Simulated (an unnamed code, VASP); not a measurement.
## One calculation of TiTe, two programs

```
CELL_PARAMETERS angstrom
0.00000 3.31060 3.31060
3.31060 0.00000 3.31060
3.31060 3.31060 0.00000
ATOMIC_POSITIONS crystal
Ti 0.00000 0.00000 0.00000
Te 0.25000 0.25000 0.25000
```

Alike in both runs: task single point; functional r2SCAN; k mesh 5 × 5 × 5; occupations gaussian, width 0.05 eV; collinear spin; Hubbard terms Ti d U = 3.0 eV.

|  | VASP | unnamed code |
| --- | --- | --- |
| version | VASP 6.6.1 | unnamed code |
| potentials or method | VASP PAW PBE potentials, release 64 (Ti_sv, Te), cutoff 520 eV | scalar-relativistic, plane waves, PAW |
| valence electrons in the cell | 18 | 28 |

VASP gave:

```
pressure (GPa)                                                : -6.2
traceless stress, the component that is largest in VASP (GPa) : 0.00
net moment per atom (μB)                                      : 0.00
```

**Question.** Which values does the unnamed code return?

**Answer.** Pressure (GPa): 0.5; traceless stress, the component that is largest in VASP (GPa): 0.17; net moment per atom (μB): 0.00.

VASP's potentials were made for PBE, not for r2SCAN. The programs project onto different local orbitals, so the same U acts differently, and such runs can settle in different states. VASP's potentials hold 18 valence electrons a cell and the unnamed code's 28, so a difference there can come from the potentials and not from the codes. The unnamed code's warnings: seeded moment not kept, stability check not made, symmetry narrowed by occupation matrices.

Neither program's run includes spin-orbit coupling.

Run times:

- unnamed code: 7.6 s of wall time on 2 threads of an Intel Xeon 6975P-C (Granite Rapids), started by `dft run input.yaml --threads 2 --pin off --max-ram 3072MiB --backend cpu --events-out ev --progress --plain --runs-dir out`.

Each run was timed once on a shared host, so it is rough. A run may also have computed things that aren't shown. The unnamed code was a development build.
